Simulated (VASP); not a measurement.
# TiAl16O24 (a cell with a defect) in VASP: further runs

Runs on TiAl16O24 (a cell with a defect). Level: PBE. Tasks: single point.

Everything below comes from runs of VASP 6.6.1. Logs are shortened: lines on timing, memory, paths and dates and some standing lists are left out, and cuts for length are marked.

### 1 The cell of the first run

The cell holds a defect, 41 atoms: a = 5.181 Å, b = 10.361 Å, c = 10.361 Å, α = 55.29°, β = 55.29°, γ = 55.29°.

### 2 Single point, PBE

The input, INCAR:

```
SYSTEM = TiAl16O24
ALGO = Normal
EDIFF = 1E-6
ENCUT = 520
GGA = PE
GGA_COMPAT = .False.
ISIF = 2
ISMEAR = -1
LASPH = .True.
LCHARG = .False.
LREAL = Auto
LWAVE = .False.
NBANDS = 128
NELECT = 202.0
NELM = 120
PREC = Accurate
SIGMA = 0.01
```

The input, KPOINTS:

```
Automatic mesh
0
Gamma
  1 1 1
  0.25 0.25 0.25
```

The input, POSCAR:

```
TiAl16O24
1.0
    2.4039417600      1.3879164200      4.3742070900
   -4.8078835200      2.7758328500      8.7484141900
    0.0000000000     -5.5516656900      8.7484141900
Al O Ti
16 24 1
Direct
    0.6407224246      0.3140082357      0.3371902870
    0.8497396845      0.4239002946      0.4296822490
    0.1491711124      0.0710814716      0.0751421674
    0.3648781710      0.1629307272      0.1816817111
    0.6606913687      0.3143023339      0.8077512451
    0.8381444621      0.4103019263      0.9093062202
    0.1488818365      0.0718413786      0.5732646209
    0.3564127440      0.1736049286      0.6744296699
    0.6452461785      0.8258608001      0.3247698701
    0.8527919828      0.9276333251      0.4259237570
    0.1634899340      0.5891390570      0.0898501630
    0.3409911791      0.6851125935      0.1914736955
    0.6367864511      0.8365463480      0.8175027244
    0.8525399643      0.9283564373      0.9240609734
    0.1518772273      0.5756046101      0.5695303128
    0.3608817402      0.6854729782      0.6620458674
    0.4449072180      0.0249062049      0.3773783863
    0.9460741443      0.1261567698      0.2750359324
    0.0652607079      0.3671567283      0.2238688807
    0.7524047758      0.2173491093      0.0253207209
    0.2447567826      0.2768311864      0.4732633574
    0.5500929975      0.4711504044      0.1364482962
    0.4441662851      0.0298705400      0.8737832819
    0.9535256297      0.1199379503      0.7748535531
    0.0578888659      0.3744441313      0.7134713225
    0.7493419554      0.2207402830      0.5290781846
    0.2644506369      0.2739451831      0.9661321036
    0.5480550277      0.4732656885      0.6233058174
    0.4535761769      0.5261961900      0.3759475755
    0.9437138882      0.6250399189      0.2857110983
    0.0481815142      0.8795023572      0.2243545240
    0.7373335255      0.7254721732      0.0330746948
    0.2523125835      0.7787394624      0.4701217993
    0.5575106171      0.9695831407      0.1254156405
    0.4513602873      0.5283617094      0.8628761778
    0.9364002834      0.6323701377      0.7752757780
    0.0555908283      0.8733351463      0.7241543190
    0.7568573798      0.7226398892      0.5259565306
    0.2493053992      0.7820913278      0.9738752335
    0.5567634603      0.9745781024      0.6218042772
    1.0007477692      0.4997133653     -0.0004048509
```

Potentials or basis: VASP PAW PBE potentials, release 64 (Al, O, Ti_sv).

Command:

```
$ cat potpaw_PBE.64/Al/POTCAR potpaw_PBE.64/O/POTCAR potpaw_PBE.64/Ti_sv/POTCAR > POTCAR
$ mpirun -np 1 vasp_std > vasp.out
```

OUTCAR:

```text
SYSTEM = TiAl16O24
   EDIFF = 1E-6
   ENCUT = 520
   GGA = PE
   ISIF = 2
   ISMEAR = -1
   LASPH = .True.
   LREAL = Auto
   NELECT = 202.0
   NELM = 120
   PREC = Accurate

 ion  position               nearest neighbor table
   1  0.641  0.314  0.337-  21 1.83  18 1.86  22 1.89  26 1.92  29 2.02  19 2.05   2 2.69   8 2.70
                            41 2.90   4 2.90  12 2.96  10 3.17   2 3.23
   2  0.850  0.424  0.430-  28 1.85  21 1.85  30 1.90  29 1.95  26 1.98  19 2.03   1 2.69  11 2.79
                            15 2.79   7 2.82   5 3.07   1 3.23   9 3.28
   3  0.149  0.071  0.075-  31 1.84  23 1.87  20 1.89  18 1.98  34 1.99  27 2.00   4 2.68   6 2.78
                            10 2.81  14 2.81  12 3.13   4 3.21   8 3.27
   4  0.365  0.163  0.182-  17 1.82  20 1.88  19 1.90  34 1.93  18 1.98  27 2.07   3 2.68   9 2.70
                            41 2.89   1 2.90   5 2.98   7 3.21   3 3.21
   5  0.661  0.314  0.808-  24 1.79  28 1.82  27 1.86  25 2.01  20 2.10  35 2.10   6 2.51   8 2.77
                            41 2.91  16 2.96   4 2.98   2 3.07  14 3.13
   6  0.838  0.410  0.909-  25 1.82  20 1.82  35 1.84  27 2.05  36 2.09  22 2.19  41 2.28   5 2.51
                             3 2.78  15 2.79  11 2.88   8 3.32
   7  0.149  0.072  0.573-  17 1.85  26 1.87  37 1.88  24 1.96  21 1.99  40 1.99   8 2.68  14 2.81
                            10 2.81   2 2.82  16 3.17   4 3.21   8 3.24
   8  0.356  0.174  0.674-  26 1.86  25 1.86  23 1.87  40 1.96  24 1.98  21 1.99   7 2.68  13 2.70
                             1 2.70   5 2.77   7 3.24   3 3.27  15 3.28   6 3.32
   9  0.645  0.826  0.325-  33 1.86  30 1.86  34 1.87  17 1.96  31 1.98  38 1.99  10 2.68   4 2.70
                            16 2.70  12 2.77  10 3.24  14 3.27   2 3.28  11 3.32
  10  0.853  0.928  0.426-  40 1.85  33 1.87  18 1.88  31 1.96  38 1.99  17 1.99   9 2.68   3 2.81
                             7 2.81  15 2.82   1 3.17  13 3.21   9 3.24
  11  0.163  0.589  0.090-  30 1.82  39 1.82  22 1.84  32 2.05  19 2.09  35 2.19  41 2.28  12 2.51
                            14 2.78   2 2.79   6 2.88   9 3.32
  12  0.341  0.685  0.191-  31 1.79  29 1.82  32 1.86  30 2.01  22 2.10  39 2.10  11 2.51   9 2.77
                            41 2.91   1 2.96  13 2.98  15 3.07   3 3.13
  13  0.637  0.837  0.818-  40 1.82  39 1.88  36 1.90  23 1.93  37 1.98  32 2.07  14 2.68   8 2.70
                            41 2.89  16 2.90  12 2.98  10 3.21  14 3.21
  14  0.853  0.928  0.924-  24 1.84  34 1.87  39 1.89  37 1.98  23 1.99  32 2.00  13 2.68  11 2.78
                             7 2.81   3 2.81   5 3.13  13 3.21   9 3.27
  15  0.152  0.576  0.570-  29 1.85  38 1.85  25 1.90  28 1.95  33 1.98  36 2.03  16 2.69   6 2.79
                             2 2.79  10 2.82  12 3.07  16 3.23   8 3.28
  16  0.361  0.685  0.662-  38 1.83  37 1.86  35 1.89  33 1.92  28 2.02  36 2.05  15 2.69   9 2.70
                            41 2.90  13 2.90   5 2.96   7 3.17  15 3.23
  17  0.445  0.025  0.377-   4 1.82   7 1.85   9 1.96  10 1.99
  18  0.946  0.126  0.275-   1 1.86  10 1.88   3 1.98   4 1.98
  19  0.065  0.367  0.224-   4 1.90   2 2.03  41 2.03   1 2.05  11 2.09
  20  0.752  0.217  0.025-   6 1.82   4 1.88   3 1.89   5 2.10
  21  0.245  0.277  0.473-   1 1.83   2 1.85   7 1.99   8 1.99
  22  0.550  0.471  0.136-  11 1.84   1 1.89  41 2.02  12 2.10   6 2.19
  23  0.444  0.030  0.874-   8 1.87   3 1.87  13 1.93  14 1.99
[... 5 lines left out ...]
  29  0.454  0.526  0.376-  12 1.82  15 1.85   2 1.95   1 2.02
  30  0.944  0.625  0.286-  11 1.82   9 1.86   2 1.90  12 2.01
  31  0.048  0.880  0.224-  12 1.79   3 1.84  10 1.96   9 1.98
  32  0.737  0.725  0.033-  12 1.86  14 2.00  11 2.05  41 2.05  13 2.07
  33  0.252  0.779  0.470-   9 1.86  10 1.87  16 1.92  15 1.98
  34  0.558  0.970  0.125-   9 1.87  14 1.87   4 1.93   3 1.99
  35  0.451  0.528  0.863-   6 1.84  16 1.89  41 2.02   5 2.10  11 2.19
  36  0.936  0.632  0.775-  13 1.90  15 2.03  41 2.03  16 2.05   6 2.09
  37  0.056  0.873  0.724-  16 1.86   7 1.88  14 1.98  13 1.98
  38  0.757  0.723  0.526-  16 1.83  15 1.85  10 1.99   9 1.99
  39  0.249  0.782  0.974-  11 1.82  13 1.88  14 1.89  12 2.10
  40  0.557  0.975  0.622-  13 1.82  10 1.85   8 1.96   7 1.99
  41  0.001  0.500  1.000-  22 2.02  35 2.02  36 2.03  19 2.03  27 2.05  32 2.05   6 2.28  11 2.28
                            13 2.89   4 2.89   1 2.90  16 2.90  12 2.91   5 2.91

  LATTYP: Found a base centered monoclinic cell.
 ALAT       =    14.1357249055
 B/A-ratio  =     0.6802457681
 C/A-ratio  =     0.3664920511
 COS(beta)  =    -0.1016821385

  Lattice vectors:

 A1 = (   7.2118252800,  -1.3879164300,  -4.3742071000)
 A2 = (   2.4039417600,   6.9395821100,  -4.3742071000)
 A3 = (   2.4039417600,   1.3879164200,   4.3742070900)

Analysis of symmetry for initial positions (statically):
=====================================================================
 Subroutine PRICEL returns:
 Original cell was already a primitive cell.

 Routine SETGRP: Setting up the symmetry group for a
[... 128 lines left out ...]

 KPOINTS: Automatic mesh

Automatic generation of k-mesh.
 Grid dimensions read from file:
 generate k-points for:    1    1    1

 Generating k-lattice:

  Cartesian coordinates                     Fractional coordinates (reciprocal lattice)
     0.207991728  0.120084080  0.076204287     1.000000000  0.000000000  0.000000000
    -0.103995864  0.060042040  0.038102144    -0.000000000  1.000000000  0.000000000
    -0.000000000 -0.120084080  0.038102144     0.000000000  0.000000000  1.000000000

  Length of vectors
     0.251967932  0.125983966  0.125983966

  Shift w.r.t. Gamma in fractional coordinates (k-lattice)
     0.250000000  0.250000000  0.250000000

 Subroutine IBZKPT returns following result:
 ===========================================

 Found      1 irreducible k-points:

 Following reciprocal coordinates:
            Coordinates               Weight
  0.250000  0.250000  0.250000      2.000000
   k-points           NKPTS =      1   k-points in BZ     NKDIM =      1   number of bands    NBANDS=    128
   number of dos      NEDOS =    301   number of ions     NIONS =     41
   total plane-waves  NPLWV = 256000
   dimension x,y,z NGX =    40 NGY =   80 NGZ =   80
   dimension x,y,z NGXF=    80 NGYF=  160 NGZF=  160
   ions per type =              16  24   1
   NGX,Y,Z   is equivalent  to a cutoff of  12.84, 12.84, 12.84 a.u.
   NGXF,Y,Z  is equivalent  to a cutoff of  25.67, 25.67, 25.67 a.u.
 SYSTEM =  TiAl16O24
   PREC   = accura    normal or accurate (medium, high low for compatibility)
   ISTART =      0    job   : 0-new  1-cont  2-samecut
   ICHARG =      2    charge: 1-file 2-atom 10-const
   ISPIN  =      1    spin polarized calculation?
   LNONCOLLINEAR =      F non collinear calculations
   LSORBIT =      F    spin-orbit coupling
   LASPH  =      T    aspherical Exc in radial PAW
   ENCUT  =  520.0 eV  38.22 Ry    6.18 a.u.   9.63 19.27 19.27*2*pi/ulx,y,z
   NELM   =    120;   NELMIN=  2; NELMDL= -5     # of ELM steps
   EDIFF  = 0.1E-05   stopping-criterion for ELM
   LREAL  =      T    real-space projection
   EDIFFG = 0.1E-04   stopping-criterion for IOM
   NSW    =      0    number of steps for IOM
   IBRION =     -1    ionic relax: 0-MD 1-quasi-New 2-CG
   NFREE  =      0    steps in history (QN), initial steepest desc. (CG)
   ISIF   =      2    stress and relaxation
   ISYM   =      2    0-nonsym 1-usesym 2-fastsym
   POTIM  = 0.5000    time-step for ionic-motion
   TEBEG  =    0.0;   TEEND  =   0.0 temperature during run
   PSTRESS=    0.0 pullay stress
   NELECT =     202.0000    total number of electrons
   NUPDOWN=      -1.0000    fix difference up-down
   EMIN   =  10.00;   EMAX   =-10.00  energy-range for DOS
   EFERMI =   0.00;   METHOD = LEGACY
   ISMEAR =    -1;   SIGMA  =   0.01  broadening in eV -4-tet -1-fermi 0-gaus
   EFERMI_NEDOS =   21; number of points for ismear=-14 and -15
   IALGO  =     38    algorithm
   IMIX   =      4    mixing-type and parameters
     AMIX     =   0.40;   BMIX     =  1.00
     AMIX_MAG =   1.60;   BMIX_MAG =  1.00
  volume/ion in A,a.u.               =       8.54        57.65
  Fermi-wavevector in a.u.,A,eV,Ry     =   1.362676  2.575085 25.264474  1.856886
  Thomas-Fermi vector in A             =   2.489145
   LORBIT       =      0    0 simple, 1 ext, 2 COOP (PROOUT), +10 PAW based schemes
   GGA     = PE    functional components
   LHFCALC =     F    Hartree Fock is set to
   AEXX    =    0.0000 exact exchange contribution
   IVDW    =     0    specifies the selected vdW correction
   LEPSILON=     F    determine dielectric tensor
   LRPA    =     F    only Hartree local field effects (RPA)
 non-spin polarized calculation
  energy-cutoff  :      520.00
  volume of cell :      350.27
 maximum number of plane-waves:      9444
 NGX is ok and might be reduce to    40

 number of electron     202.0000001 magnetization

 Free energy of the ion-electron system (eV)
  ---------------------------------------------------
  ext. energy  EPLUGINS =         0.00000000
  ---------------------------------------------------
  free energy    TOTEN  =      -321.13001612 eV

  energy without entropy =     -321.13001612  energy(sigma->0) =     -321.13001612

 E-fermi :  10.6736     XC(G=0): -11.6985

 val. band max:       10.2557921845   @ k =   0.2500   0.2500   0.2500
 cond. band min:      11.0206069067   @ k =   0.2500   0.2500   0.2500
 fundamental gap:      0.7648147223
 Fermi energy:        10.6736346404

 k-point     1 :       0.2500    0.2500    0.2500
  band No.  band energies     occupation
      1     -47.1209      2.00000
      2     -23.9347      2.00000
      3     -23.8848      2.00000
      4     -23.0627      2.00000
      5     -12.6405      2.00000
      6     -11.7875      2.00000
[... 105 lines left out ...]
    112      15.6295      0.00000
    113      15.8677      0.00000
 [bands above 113 left out]

------------------------ aborting loop because EDIFF is reached ----------------------------------------

  FORCE on cell =-STRESS in cart. coord.  units (eV):
  Direction    XX          YY          ZZ          XY          YZ          ZX
  --------------------------------------------------------------------------------------
  -------------------------------------------------------------------------------------
  Total       -1.2733720      0.6429699      0.0213551      0.2234925     -1.8256787     -1.5278920
  in kB       -5.8246258      2.9410564      0.0976822      1.0222936     -8.3509733     -6.9888449
  external PRESSURE =      -0.9286291 kB  Pullay stress =       0.0000000 kB

 VOLUME and BASIS-vectors are now :
 -----------------------------------------------------------------------------
  energy-cutoff  :      520.00
  volume of cell :      350.27
      direct lattice vectors                 reciprocal lattice vectors
     2.403941760  1.387916420  4.374207090     0.207991728  0.120084080  0.076204287
    -4.807883520  2.775832850  8.748414190    -0.103995864  0.060042040  0.038102144
     0.000000000 -5.551665690  8.748414190    -0.000000000 -0.120084080  0.038102144

 POSITION                                       TOTAL-FORCE (eV/Angst)
 -----------------------------------------------------------------------------------
      0.03054     -0.11106      8.49961         0.002149     -0.007374     -0.012324
      0.00466     -0.02941     11.18443         0.004238      0.003617      0.008939
      0.01685     -0.01282      1.93173         0.006502     -0.001152     -0.009658
      0.09379     -0.04995      4.61087         0.009791     -0.000224      0.009622
      0.07713     -2.69493     12.70619         0.003581     -0.000686     -0.009552
      0.04217     -2.74596     15.21070        -0.008442     -0.003295      0.025387
[... 33 lines left out ...]
     -3.34723      0.02596     16.40121         0.002944      0.002371     -0.004125
     -2.40077     -4.16126     13.11984        -0.005355     -0.005839      0.010030
 -----------------------------------------------------------------------------------
    total drift:                               -0.003544     -0.009517      0.013849

  FREE ENERGIE OF THE ION-ELECTRON SYSTEM (eV)
  ---------------------------------------------------
  free  energy   TOTEN  =      -321.1300161226 eV

  energy  without entropy=     -321.1300161226  energy(sigma->0) =     -321.13001612
```

Run time: 4.3 min. Hardware: 1 thread of Intel Xeon 8481C, shared host; peak memory 0.55 GiB.

Results:

| Quantity | Value |
| --- | --- |
| Free energy | -321.1300 eV |
| Largest force | 0.027 eV/Å |

Forces on the atoms (eV/Å):
```
Al   0.002 -0.007 -0.012
Al   0.004  0.004  0.009
Al   0.007 -0.001 -0.010
Al   0.010  0.000  0.010
Al   0.004 -0.001 -0.010
Al  -0.008 -0.003  0.025
Al  -0.003  0.004 -0.009
Al  -0.001 -0.001  0.006
Al   0.003  0.002 -0.007
Al  -0.001 -0.004  0.010
Al   0.009  0.002 -0.021
Al  -0.002  0.004  0.005
Al  -0.012  0.000 -0.011
Al  -0.006  0.002  0.010
Al  -0.005 -0.002 -0.009
Al   0.000  0.009  0.011
O   -0.002 -0.004  0.003
O   -0.002  0.002  0.001
O    0.006 -0.008  0.011
O   -0.005 -0.005 -0.007
O   -0.004  0.004 -0.004
O   -0.012 -0.015 -0.010
O   -0.006 -0.002  0.006
O    0.001 -0.004  0.000
O    0.005  0.007  0.005
O    0.003 -0.003  0.002
O    0.019 -0.007 -0.009
O   -0.002 -0.003  0.001
O    0.001  0.004  0.000
O   -0.005 -0.008 -0.004
O    0.001  0.004  0.001
O   -0.019  0.006  0.006
O   -0.003  0.004 -0.002
O    0.006  0.002 -0.006
O    0.013  0.016  0.010
O   -0.006  0.007 -0.012
O    0.006 -0.003 -0.004
O    0.003 -0.003  0.004
O    0.005  0.007  0.006
O    0.003  0.002 -0.004
Ti  -0.005 -0.006  0.010
```

Caveat: the k points lie up to 1.22 Å⁻¹ apart, too coarse for converged energies, forces and pressures; the cell carries a net charge on a neutralising background, which shifts energy and pressure; the cell is charged against a uniform background, so pressure and absolute levels hang on convention.

(Part 1 of 2 ends here.)
